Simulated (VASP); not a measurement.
# MoS2 in VASP: notebook, part 2 of 2

VASP 6.6.1.

### 3 Single point, PBE

This run uses another cell than the first one.

Input file INCAR:

```
SYSTEM = MoS2
ALGO     = Normal         ! electronic algorithm
DIPOL    = 0.5 0.5 0.294
EDIFF    = 1E-7           ! SCF threshold, eV
ENCUT    = 520            ! plane-wave cutoff, eV
GGA      = PE             ! functional
IDIPOL   = 3            
ISIF     = 2              ! what is computed and relaxed
ISMEAR   = -1             ! smearing method
LASPH    = .TRUE.         ! aspherical terms in the spheres
LCHARG   = .FALSE.        ! write CHGCAR
LDIPOL   = .TRUE.       
LREAL    = .FALSE.        ! projectors in reciprocal space
LWAVE    = .FALSE.        ! write WAVECAR
NBANDS   = 20             ! bands
NELM     = 60             ! most SCF steps
PREC     = Accurate       ! precision mode
SIGMA    = 0.02           ! smearing width, eV
```

Input file KPOINTS:

```
k-points
0
G
  12 12 1
  0 0 0
```

Input file POSCAR:

```
MoS2
1.0
    3.1838719043      0.0000000000      0.0000000000
   -1.5919359521      2.7573139516      0.0000000000
    0.0000000000      0.0000000000     30.5725179208
Mo S
1 2
Direct
    0.3333333333      0.6666666667      0.2943820337
    0.6666666667      0.3333333333      0.3451609394
    0.6666666667      0.3333333333      0.2436031280
```

Potentials or basis: VASP PAW PBE potentials, release 64 (Mo_sv, S).

Run with:

```bash
$ cat potpaw_PBE.64/Mo_sv/POTCAR potpaw_PBE.64/S/POTCAR > POTCAR
$ mpirun -np 1 vasp_std > vasp.out
```

Wall time 2.7 min (1 thread of AMD EPYC 7R43 (Zen 3), shared host); peak memory 0.36 GiB.

It converged, with:

```
Free energy            : -21.8509 eV
Largest force          : 0.186 eV/Å
Band gap on the k mesh : 1.61 eV (least direct gap 1.66 eV)
```

Forces in eV/Å, atoms in the order of the input:
```
Mo   0.000  0.000  0.000
S    0.000  0.000  0.186
S    0.000  0.000 -0.186
```

Levels at points of the mesh, in eV from the valence-band top:
```csv
k point,band 10,band 11,band 12,band 13,band 14,band 15,band 16,band 17
"(0.00, 0.00, 0.00)",-1.78,-1.57,-1.57,0.00,2.73,2.73,3.00,3.00
"(0.50, 0.00, 0.00)",-3.23,-1.88,-1.04,-0.66,2.20,2.73,3.87,4.32
```

### 4 Single point, LDA

This run uses another cell than the first one.

Input file INCAR:

```
PREC     = Accurate       # precision mode
ENCUT    = 520            # plane-wave cutoff, eV
EDIFF    = 1E-6           # SCF threshold, eV
ISMEAR   = 0              # smearing method
SIGMA    = 0.01           # smearing width, eV
LREAL    = F              # projectors in reciprocal space
LASPH    = T              # aspherical terms in the spheres
NELM     = 100            # most SCF steps
ALGO     = Normal         # electronic algorithm
ISIF     = 2              # what is computed and relaxed
LWAVE    = F              # write WAVECAR
LCHARG   = F              # write CHGCAR
LDIPOL   = T            
IDIPOL   = 3            
DIPOL    = 0.5 0.5 0.294
GGA      = CA             # functional
NBANDS   = 20             # bands
```

Input file KPOINTS:

```
regular mesh
0
Gamma
  12 12 1
```

POSCAR is that of step 3.

Potentials or basis: VASP PAW LDA potentials, release 64 (Mo_sv, S).

Run with:

```bash
$ cat potpaw_LDA.64/Mo_sv/POTCAR potpaw_LDA.64/S/POTCAR > POTCAR
$ mpirun -np 1 vasp_std > vasp.out
```

OUTCAR:

```text
PREC = Accurate
   ENCUT = 520
   EDIFF = 1E-6
   ISMEAR = 0
   LREAL = F
   LASPH = T
   NELM = 100
   ISIF = 2
   GGA = CA

 ion  position               nearest neighbor table
   1  0.333  0.667  0.294-   2 2.41   3 2.41   2 2.41   3 2.41   2 2.41   3 2.41
   2  0.667  0.333  0.345-   1 2.41   1 2.41   1 2.41
   3  0.667  0.333  0.244-   1 2.41   1 2.41   1 2.41

  LATTYP: Found a hexagonal cell.
 ALAT       =     3.1838719043
 C/A-ratio  =     9.6023077686

  Lattice vectors:

[... 630 lines left out ...]
  Direction    XX          YY          ZZ          XY          YZ          ZX
  --------------------------------------------------------------------------------------
  -------------------------------------------------------------------------------------
  Total       -2.2581139     -2.2581139     -1.2565074     -0.0000000      0.0000000      0.0000000
  in kB      -13.4797989    -13.4797989     -7.5007141     -0.0000000      0.0000000      0.0000000
  external PRESSURE =     -11.4867706 kB  Pullay stress =       0.0000000 kB

 VOLUME and BASIS-vectors are now :
 -----------------------------------------------------------------------------
  energy-cutoff  :      520.00
  volume of cell :      268.39
      direct lattice vectors                 reciprocal lattice vectors
     3.183871904  0.000000000  0.000000000     0.314082988  0.181335897  0.000000000
    -1.591935952  2.757313952  0.000000000     0.000000000  0.362671795  0.000000000
     0.000000000  0.000000000 30.572517921     0.000000000  0.000000000  0.032709115

 POSITION                                       TOTAL-FORCE (eV/Angst)
 -----------------------------------------------------------------------------------
     -0.00000      1.83821      9.00000        -0.000000     -0.000000     -0.000000
      1.59194      0.91910     10.55244         0.000000      0.000000     -0.396523
      1.59194      0.91910      7.44756         0.000000      0.000000      0.396523
 -----------------------------------------------------------------------------------
    total drift:                                0.000000      0.000000      0.000081

  FREE ENERGIE OF THE ION-ELECTRON SYSTEM (eV)
  ---------------------------------------------------
  free  energy   TOTEN  =       -24.3221896402 eV

  energy  without entropy=      -24.3221896402  energy(sigma->0) =      -24.32218964

 vacuum level on the upper side and lower side of the slab         2.563         2.563
```

stdout:

```text
POSCAR found type information on POSCAR MoS
 POSCAR found :  2 types and       3 ions
 scaLAPACK will be used
 LDA part: xc-table for (Slater(with rela. corr.)+CA(PZ))
 , standard interpolation
 POSCAR, INCAR and KPOINTS ok, starting setup
 FFT: planning ... GRIDC
 FFT: planning ... GRID_SOFT
 FFT: planning ... GRID
 WAVECAR not read
 entering main loop
```

Run time: 2.2 min. Hardware: 1 thread of AMD EPYC 7R43 (Zen 3), shared host; peak memory 0.3 GiB.

What came out:

| Quantity | Value |
| --- | --- |
| Free energy | -24.3222 eV |
| Largest force | 0.397 eV/Å |
| Band gap on the k mesh | 1.60 eV (least direct gap 1.67 eV) |

Forces on the atoms (eV/Å):
```
Mo   0.000  0.000  0.000
S    0.000  0.000 -0.397
S    0.000  0.000  0.397
```

### 5 Single point, r2SCAN

This run uses another cell than the first one.

POSCAR is that of step 4.

Input file INCAR.step1:

```
SYSTEM = MoS2
PREC = Accurate
ENCUT = 520
ISMEAR = 0
SIGMA = 0.01
LREAL = .False.
LASPH = .True.
NELM = 100
LDIPOL = .True.
IDIPOL = 3
DIPOL = 0.5 0.5 0.294
NBANDS = 20
GGA = PE
ALGO = Normal
EDIFF = 1E-4
LWAVE = .True.
LCHARG = .False.
```

Input file INCAR.step2:

```
SYSTEM = MoS2
PREC = Accurate
ENCUT = 520
EDIFF = 1E-7
ISMEAR = 0
SIGMA = 0.01
LREAL = .False.
LASPH = .True.
NELM = 100
ALGO = Normal
ISIF = 2
LWAVE = .False.
LCHARG = .False.
LDIPOL = .True.
IDIPOL = 3
DIPOL = 0.5 0.5 0.294
METAGGA = R2SCAN
LMIXTAU = .True.
NBANDS = 20
ISTART = 1
```

Input file KPOINTS:

```
regular mesh
0
Gamma
  12 12 1
  0 0 0
```

Potentials or basis: VASP PAW PBE potentials, release 64 (Mo_sv, S).

Run with:

```bash
$ cat potpaw_PBE.64/Mo_sv/POTCAR potpaw_PBE.64/S/POTCAR > POTCAR
$ cp INCAR.step1 INCAR
$ mpirun -np 1 vasp_std > vasp.out
$ cp INCAR.step2 INCAR
$ mpirun -np 1 vasp_std > vasp.out
```

Wall time 15 min (1 thread of AMD EPYC 7R43 (Zen 3), shared host); peak memory 0.38 GiB.

Results (log left out):

- Free energy: -45.0011 eV
- Band gap on the k mesh: 1.69 eV (least direct gap 1.77 eV)

Levels at points of the mesh, in eV from the valence-band top:
| k point | band 9 | band 10 | band 11 | band 12 | band 13 | band 14 | band 15 | band 16 | band 17 | band 18 |
| --- | --- | --- | --- | --- | --- | --- | --- | --- | --- | --- |
| (0.00, 0.00, 0.00) | -2.86 | -1.91 | -1.71 | -1.71 | 0.00 | 2.89 | 2.89 | 3.15 | 3.15 | 5.98 |
| (0.50, 0.00, 0.00) | -4.32 | -3.43 | -2.04 | -1.17 | -0.70 | 2.32 | 2.85 | 4.16 | 4.53 | 6.58 |

Caveat: the PAW data sets were made with another functional, which shifts forces and pressure a little.

### 6 Relaxation of cell and atoms, LDA

This run uses another cell than the first one.

Input file INCAR:

```
  PREC = Accurate
  ENCUT = 600
  EDIFF = 1E-6
  ISMEAR = -1
  SIGMA = 0.02
  LREAL = F
  LASPH = T
  NELM = 80
  ALGO = Normal
  ISIF = 3
  LWAVE = F
  LCHARG = F
  LDIPOL = T
  IDIPOL = 3
  DIPOL = 0.5 0.5 0.294
  IBRION = 2
  NSW = 80
  EDIFFG = -0.005
```

Input file KPOINTS:

```
regular mesh
0
Gamma
  12 12 1
```

Input file POSCAR:

```
MoS2
1.0
    3.1852094995      0.0000000000      0.0000000000
   -1.5926047497      2.7584723429      0.0000000000
    0.0000000000      0.0000000000     30.5725179208
Mo S
1 2
Direct
    0.3333333333      0.6666666667      0.2943820337
    0.6666666667      0.3333333333      0.3454923533
    0.6666666667      0.3333333333      0.2432717140
```

Potentials or basis: VASP PAW LDA potentials, release 64 (Mo_sv, S).

Run with:

```bash
$ cat potpaw_LDA.64/Mo_sv/POTCAR potpaw_LDA.64/S/POTCAR > POTCAR
$ mpirun -np 1 vasp_std > vasp.out
```

Wall time 13 min (1 thread of AMD EPYC 7R43 (Zen 3), shared host); peak memory 0.37 GiB.

The run converged. Its results:

```
Free energy                           : -24.3681 eV
Relaxed cell                          : a = 3.122 Å, b = 3.122 Å, c = 30.439 Å, α = 90.00°, β = 90.00°, γ = 120.00°
Space group after relaxing (to 0.1 Å) : P-6m2 (No. 187)
Energy gained by relaxing             : 19.1 meV/atom
Ionic steps                           : 7
Largest force after relaxing          : 0.005 eV/Å
Band gap on the k mesh                : 1.86 eV
```

Forces on the atoms (eV/Å):
```
Mo   0.000  0.000  0.000
S    0.000  0.000  0.005
S    0.000  0.000 -0.005
```

Step by step:
```
step  energy change (eV)  largest force (eV/Å)  pressure (GPa)  volume (Å³)
   1              0.0000                0.5908           -1.36       268.62
   2              0.1535                2.0021            3.26       240.12
   3             -0.0519                0.1757           -0.06       258.58
   4             -0.0519                0.1932           -0.04       258.37
   5             -0.0571                0.0183            0.00       256.73
   6             -0.0572                0.0008           -0.01       256.88
   7             -0.0572                0.0047            0.00       256.91
```

Final structure:
```
Mo S
1.0
     3.12187    0.00000    0.00000
    -1.56094    2.70362    0.00000
     0.00000    0.00000   30.43852
Mo S
1 2
Cartesian
  0.0000 1.8024 8.9606
  1.5609 0.9012 10.5132
  1.5609 0.9012 7.4079
```

Levels at points of the mesh, in eV from the valence-band top:
```csv
k point,band 11,band 12,band 13,band 14,band 15,band 16
"(0.00, 0.00, 0.00)",-1.45,-1.45,-0.10,2.96,2.96,3.25
"(0.50, 0.00, 0.00)",-1.92,-0.84,-0.63,2.47,2.98,3.99
```

### 7 The runs side by side

```tsv
task	level	potentials or basis	cell	cutoff (eV)	smearing	gap on the mesh (eV)	largest force (eV/Å)
single point	LDA	VASP PAW LDA potentials, release 64 (Mo_sv, S)	a = 3.120, b = 3.120, c = 30.573 Å, angles 90.0, 90.0, 120.0°, 3 atoms	520	fermi-dirac 0.02 eV	1.87	0.01
single point	PBE	VASP PAW PBE potentials, release 64 (Mo_sv, S)	a = 3.184, b = 3.184, c = 30.573 Å, angles 90.0, 90.0, 120.0°, 3 atoms	520	fermi-dirac 0.02 eV	1.61	0.19
single point	LDA	VASP PAW LDA potentials, release 64 (Mo_sv, S)	a = 3.184, b = 3.184, c = 30.573 Å, angles 90.0, 90.0, 120.0°, 3 atoms	520	gaussian 0.01 eV	1.60	0.40
single point	r2SCAN	VASP PAW PBE potentials, release 64 (Mo_sv, S)	a = 3.184, b = 3.184, c = 30.573 Å, angles 90.0, 90.0, 120.0°, 3 atoms	520	gaussian 0.01 eV	1.69	-
relaxation of cell and atoms	LDA	VASP PAW LDA potentials, release 64 (Mo_sv, S)	relaxed from a = 3.185, b = 3.185, c = 30.573 Å, angles 90.0, 90.0, 120.0°, 3 atoms	600	fermi-dirac 0.02 eV	1.86	-
```

Alike in all rows: no spin polarisation; k mesh 12 × 12 × 1.

Caveats: the PAW data sets were made with another functional, which shifts forces and pressure a little (at least some runs).

Absolute energies hang on the potentials; compare differences alone.
